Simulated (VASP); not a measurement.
# GeBiO4 (P4/mmm) in VASP: relaxation of cell and atoms with PBE

Aim: the relaxation of cell and atoms of GeBiO4 with PBE.

Program: VASP 6.6.1. These are calculated values, not measurements. Logs are shortened: lines on timing, memory, paths and dates and some standing lists are left out, and cuts for length are marked.

## 1. The cell of the first run

Symmetry: P4/mmm, No. 123, tetragonal system. The conventional cell has a = 3.439 Å, b = 3.439 Å, c = 5.927 Å, α = 90.00°, β = 90.00°, γ = 90.00°. Within 3.6 Å of Ge (site symmetry 4/mmm) lie 16 O at 2.77 to 3.43 Å and 4 Ge at 3.44 Å. Bi (site symmetry 4/mmm) has 6 O at 1.64 to 1.72 Å within 2.2 Å. Within 2.5 Å of O (site symmetry mmm) lie 2 Bi at 1.72 Å and 8 O at 2.38 to 2.43 Å. Within 2.2 Å of O (site symmetry 4mm) lie 1 Bi at 1.64 Å.

The cell was generated, and may not be a known phase.

## 2. Relaxation of cell and atoms, PBE

INCAR

```
  PREC = Accurate
  ENCUT = 1340
  EDIFF = 1E-7
  ISMEAR = 0
  SIGMA = 0.1
  LREAL = F
  LASPH = T
  NELM = 120
  ALGO = Normal
  ISIF = 3
  LWAVE = F
  LCHARG = F
  GGA = PE
  IBRION = 2
  NSW = 90
  EDIFFG = -0.04
  GGA_COMPAT = F
  NELMIN = 4
```

KPOINTS

```
regular mesh
0
Gamma
  6 6 4
```

POSCAR

```
GeBiO4
1.0
    3.4388794800      0.0000000000      0.0000000000
    0.0000000000      3.4388794800      0.0000000000
    0.0000000000      0.0000000000      5.9273812400
Ge Bi O
1 1 4
Direct
    0.5000000000      0.5000000000      0.5000000000
    0.0000000000      0.0000000000      0.0000000000
    0.5000000000      0.0000000000      0.0000000000
    0.0000000000      0.5000000000      0.0000000000
    0.0000000000      0.0000000000      0.2770000100
    0.0000000000      0.0000000000      0.7229999900
```

Potentials or basis: VASP PAW PBE potentials, release 64 (Ge_d, Bi_d, O_h).

On the command line:

```bash
$ cat potpaw_PBE.64/Ge_d/POTCAR potpaw_PBE.64/Bi_d/POTCAR potpaw_PBE.64/O_h/POTCAR > POTCAR
$ mpirun -np 1 vasp_std > vasp.out
```

OUTCAR:

```text
PREC = Accurate
   ENCUT = 1340
   EDIFF = 1E-7
   ISMEAR = 0
   LREAL = F
   LASPH = T
   NELM = 120
   ISIF = 3
   GGA = PE
   IBRION = 2
   NSW = 90
   EDIFFG = -0.04
   NELMIN = 4

 ion  position               nearest neighbor table
   1  0.500  0.500  0.500-
   2  0.000  0.000  0.000-   5 1.64   6 1.64   3 1.72   4 1.72   4 1.72   3 1.72
   3  0.500  0.000  0.000-   2 1.72   2 1.72
   4  0.000  0.500  0.000-   2 1.72   2 1.72
   5  0.000  0.000  0.277-   2 1.64
   6  0.000  0.000  0.723-   2 1.64

  LATTYP: Found a simple tetragonal cell.
 ALAT       =     3.4388794800
 C/A-ratio  =     1.7236373867

  Lattice vectors:

 A1 = (   3.4388794800,   0.0000000000,   0.0000000000)
 A2 = (   0.0000000000,   3.4388794800,   0.0000000000)
 A3 = (   0.0000000000,   0.0000000000,   5.9273812400)

Analysis of symmetry for initial positions (statically):
=====================================================================
 Subroutine PRICEL returns:
 Original cell was already a primitive cell.

 Routine SETGRP: Setting up the symmetry group for a
 simple tetragonal supercell.

 Subroutine GETGRP returns: Found 16 space group operations
 (whereof 16 operations were pure point group operations)
 out of a pool of 16 trial point group operations.

The static configuration has the point symmetry D_4h.

Analysis of symmetry for dynamics (positions and initial velocities):
=====================================================================
 Subroutine PRICEL returns:
 Original cell was already a primitive cell.

 Routine SETGRP: Setting up the symmetry group for a
 simple tetragonal supercell.

 Subroutine GETGRP returns: Found 16 space group operations
 (whereof 16 operations were pure point group operations)
 out of a pool of 16 trial point group operations.

The dynamic configuration has the point symmetry D_4h.

 Subroutine INISYM returns: Found 16 space group operations
 (whereof 16 operations are pure point group operations),
 and found     1 'primitive' translations

----------------------------------------------------------------------------------------

                                     Primitive cell

  volume of cell :      70.0966

  direct lattice vectors                    reciprocal lattice vectors
     3.438879480  0.000000000  0.000000000     0.290792395  0.000000000  0.000000000
     0.000000000  3.438879480  0.000000000     0.000000000  0.290792395  0.000000000
     0.000000000  0.000000000  5.927381240     0.000000000  0.000000000  0.168708568

  length of vectors
     3.438879480  3.438879480  5.927381240     0.290792395  0.290792395  0.168708568

  position of ions in fractional coordinates (direct lattice)
     0.500000000  0.500000000  0.500000000
     0.000000000  0.000000000  0.000000000
[... 72 lines left out ...]
   ions per type =               1   1   4
   NGX,Y,Z   is equivalent  to a cutoff of  20.30, 20.30, 20.19 a.u.
   NGXF,Y,Z  is equivalent  to a cutoff of  40.61, 40.61, 40.39 a.u.
 SYSTEM =  unknown system
   PREC   = accura    normal or accurate (medium, high low for compatibility)
   ISTART =      0    job   : 0-new  1-cont  2-samecut
   ICHARG =      2    charge: 1-file 2-atom 10-const
   ISPIN  =      1    spin polarized calculation?
   LNONCOLLINEAR =      F non collinear calculations
   LSORBIT =      F    spin-orbit coupling
   LASPH  =      T    aspherical Exc in radial PAW
   ENCUT  = 1340.0 eV  98.49 Ry    9.92 a.u.  10.26 10.26 17.69*2*pi/ulx,y,z
   NELM   =    120;   NELMIN=  4; NELMDL= -5     # of ELM steps
   EDIFF  = 0.1E-06   stopping-criterion for ELM
   LREAL  =      F    real-space projection
   EDIFFG = -.4E-01   stopping-criterion for IOM
   NSW    =     90    number of steps for IOM
   IBRION =      2    ionic relax: 0-MD 1-quasi-New 2-CG
   NFREE  =      1    steps in history (QN), initial steepest desc. (CG)
   ISIF   =      3    stress and relaxation
   ISYM   =      2    0-nonsym 1-usesym 2-fastsym
   POTIM  = 0.5000    time-step for ionic-motion
   TEBEG  =    0.0;   TEEND  =   0.0 temperature during run
   PSTRESS=    0.0 pullay stress
   NELECT =      53.0000    total number of electrons
   NUPDOWN=      -1.0000    fix difference up-down
   EMIN   =  10.00;   EMAX   =-10.00  energy-range for DOS
   EFERMI =   0.00;   METHOD = LEGACY
   ISMEAR =     0;   SIGMA  =   0.10  broadening in eV -4-tet -1-fermi 0-gaus
   EFERMI_NEDOS =   21; number of points for ismear=-14 and -15
   IALGO  =     38    algorithm
   IMIX   =      4    mixing-type and parameters
     AMIX     =   0.40;   BMIX     =  1.00
     AMIX_MAG =   1.60;   BMIX_MAG =  1.00
  volume/ion in A,a.u.               =      11.68        78.84
  Fermi-wavevector in a.u.,A,eV,Ry     =   1.491424  2.818383 30.264068  2.224346
  Thomas-Fermi vector in A             =   2.604081
   LORBIT       =      0    0 simple, 1 ext, 2 COOP (PROOUT), +10 PAW based schemes
   GGA     = PE    functional components
   LHFCALC =     F    Hartree Fock is set to
   AEXX    =    0.0000 exact exchange contribution
   IVDW    =     0    specifies the selected vdW correction
   LEPSILON=     F    determine dielectric tensor
   LRPA    =     F    only Hartree local field effects (RPA)
 conjugate gradient relaxation of ions
 non-spin polarized calculation
 Gauss-broadening in eV      SIGMA  =   0.10
  energy-cutoff  :     1340.00
  volume of cell :       70.10
 maximum number of plane-waves:      7851
 NGX is ok and might be reduce to    42

--------------------------------------- Ionic step        1  -------------------------------------------

 number of electron      53.0000008 magnetization

 Free energy of the ion-electron system (eV)
  ---------------------------------------------------
  ext. energy  EPLUGINS =         0.00000000
  ---------------------------------------------------
  free energy    TOTEN  =       -13.88861793 eV

  energy without entropy =      -13.87580998  energy(sigma->0) =      -13.88221395

 E-fermi :   6.9532     XC(G=0): -11.2257

 val. band max:        6.9145827485   @ k =   0.3333   0.1667   0.2500
 cond. band min:       6.9715288161   @ k =   0.3333   0.0000   0.2500
 fundamental gap:      0.0569460676
 Fermi energy:         6.9531863868
[... 2580 lines left out ...]
     30       6.9502      0.00000
     31       8.6336      0.00000

 [... further k-points ...]

[... ionic steps 4 to 17 ...]

--------------------------------------- Ionic step       18  -------------------------------------------

 number of electron      53.0000012 magnetization

------------------------ aborting loop because EDIFF is reached ----------------------------------------
[... 75 lines left out ...]
--------------------------------------- Ionic step       20  -------------------------------------------

 number of electron      53.0000002 magnetization

 Free energy of the ion-electron system (eV)
  ---------------------------------------------------
  ext. energy  EPLUGINS =         0.00000000
  ---------------------------------------------------
  free energy    TOTEN  =       -27.69326505 eV

  energy without entropy =      -27.67891709  energy(sigma->0) =      -27.68609107

 E-fermi :   3.4865     XC(G=0):  -9.3355

 val. band max:        3.4519488620   @ k =   0.3333   0.1667   0.5000
 cond. band min:       3.4996964942   @ k =   0.5000   0.1667   0.2500
 fundamental gap:      0.0477476322
 Fermi energy:         3.4865232759
[... 849 lines left out ...]
  FREE ENERGIE OF THE ION-ELECTRON SYSTEM (eV)
  ---------------------------------------------------
  free  energy   TOTEN  =       -27.6932650545 eV

  energy  without entropy=      -27.6789170889  energy(sigma->0) =      -27.68609107

 reached required accuracy - stopping structural energy minimisation
```

OSZICAR:

```text
N       E                     dE             d eps       ncg     rms          rms(c)
DAV:   1     0.108250242921E+04    0.10825E+04   -0.45854E+04  2198   0.594E+03
DAV:   2     0.228557983362E+03   -0.85394E+03   -0.82903E+03  2024   0.137E+03
DAV:   3     0.159494774757E+01   -0.22696E+03   -0.21768E+03  2257   0.383E+02
[... 323 lines left out ...]
DAV:   6    -0.276932581039E+02    0.20989E-04   -0.38674E-04  2428   0.233E-01    0.299E-02
DAV:   7    -0.276932637091E+02   -0.56052E-05   -0.67324E-05  2684   0.715E-02    0.106E-02
DAV:   8    -0.276932643751E+02   -0.66599E-06   -0.97129E-06  2590   0.302E-02    0.451E-03
DAV:   9    -0.276932650136E+02   -0.63851E-06   -0.13319E-06  2264   0.812E-03    0.111E-03
DAV:  10    -0.276932650545E+02   -0.40910E-07   -0.10450E-07  1079   0.298E-03
  20 F= -.27693265E+02 E0= -.27686091E+02  d E =-.163001E-01
```

It took 84 min on 1 thread of Intel Xeon Platinum 8259CL at 2.50GHz (Skylake/Cascade Lake), shared host; peak memory 0.58 GiB.

Results:

```yaml
Free_energy: -27.6933 eV
Relaxed_volume: 17.48 Å³/atom
Relaxed_cell: a = 4.071 Å, b = 4.071 Å, c = 6.331 Å, α = 90.00°, β = 90.00°, γ = 90.00°
Space_group_after_relaxing_to_0.1_Å: P4/mmm (No. 123)
Energy_gained_by_relaxing: 2300.8 meV/atom
Ionic_steps: 20
Pressure_after_relaxing: -0.1 GPa
Largest_force_after_relaxing: 0.010 eV/Å
Band_gap_on_the_k_mesh: zero (an odd number of electrons rules out a gap without spin polarisation)
```

Forces on the atoms (eV/Å):
```
Ge   0.000  0.000  0.000
Bi   0.000  0.000  0.000
O    0.000  0.000  0.000
O    0.000  0.000  0.000
O    0.000  0.000  0.010
O    0.000  0.000 -0.010
```

The path:
```tsv
step	energy change (eV)	largest force (eV/Å)	pressure (GPa)	volume (Å³)
1	0.0000	21.4873	127.88	70.10
2	2.0691	85.4459	4.91	213.03
3	-13.2797	1.3249	-6.42	132.13
4	-13.3260	1.5061	-5.91	129.55
5	-13.3827	1.7439	-3.66	120.95
6	-12.7018	0.5455	14.26	93.24
7	-13.4532	1.5547	-2.62	119.23
8	-13.6439	0.8598	0.47	114.61
9	-13.6509	0.3071	-0.08	115.27
10	-13.6735	0.2756	-0.71	114.90
11	-13.7130	0.2276	-2.38	113.69
12	-13.7176	0.2133	-2.92	113.20
13	-13.7269	0.2065	-2.84	112.60
14	-13.7523	0.1870	-2.59	110.80
15	-13.7860	0.1198	-1.77	107.22
16	-13.6874	0.3481	1.73	100.07
17	-13.7878	0.1876	-1.45	106.42
18	-13.7883	0.1606	-1.24	105.77
19	-13.7967	0.1056	-0.92	105.50
20	-13.8046	0.0104	-0.14	104.90
```

Final structure:
```xyz
6
Lattice="4.0706 0.0000 0.0000 0.0000 4.0706 0.0000 0.0000 0.0000 6.3307" Properties=species:S:1:pos:R:3 pbc="T T T"
Ge    2.0353    2.0353    3.1653
Bi    4.0706    0.0000    0.0000
O     2.0353    0.0000    0.0000
O     4.0706    2.0353    0.0000
O     0.0000    0.0000    2.4156
O     0.0000    0.0000    3.9151
```

Caveat: the volume moved by over 15 % at a fixed basis, so the end points are rough; spin-orbit coupling is left out, which moves the levels of the heavy elements; an odd number of electrons without spin polarisation forces a metal; a magnetic or distorted state may lie lower.

The gap in the log of VASP goes by the Fermi energy; the results here count the filled bands.